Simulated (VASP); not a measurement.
A run of VASP 6.6.1 is set up as follows.

File INCAR:

```
SYSTEM = GaSb
  ALGO = Normal
  EDIFF = 1E-6
  ENCUT = 520
  GGA = PE
  ISIF = 2
  ISMEAR = 0
  LASPH = .True.
  LCHARG = .True.
  LELF = .True.
  LREAL = .False.
  LVHAR = .True.
  LWAVE = .False.
  NBANDS = 16
  NELM = 100
  PREC = Accurate
  SIGMA = 0.15
```

Contents of KPOINTS:

```
k-points
0
Gamma
  16 16 16
  0 0 0
```

POSCAR

```
GaSb
1.0
   -2.5721500000      2.5721500000      1.7075500000
    2.5721500000     -2.5721500000      1.7075500000
    2.5721500000      2.5721500000     -1.7075500000
Ga Sb
1 1
Direct
    0.2500000000      0.7500000000      0.5000000000
    0.0000000000      0.0000000000      0.0000000000
```

Potentials or basis: VASP PAW PBE potentials, release 64 (Ga_d, Sb).

Run with:

```sh
$ cat potpaw_PBE.64/Ga_d/POTCAR potpaw_PBE.64/Sb/POTCAR > POTCAR
$ mpirun -np 1 vasp_std > vasp.out
```

Task: Estimate the pressure.

Result: 6.2 GPa.

Task: Estimate the band gap on the k mesh.

Result: Zero (bands 9 and 10 overlap by 5.36 eV).

Stress tensor (GPa, compression positive):
```
8.56 0.00 0.00
0.00 8.56 0.00
0.00 0.00 1.46
```

Caveat: the stress differs along the axes, from 1 to 9 GPa; spin-orbit coupling is left out, which moves the levels of the heavy elements.

The PBE single point behind this (2 atoms in its input) took 3.7 min of wall time on one MPI rank of Intel Xeon 6975P-C (Granite Rapids). The host was shared with other jobs, which can slow a run.
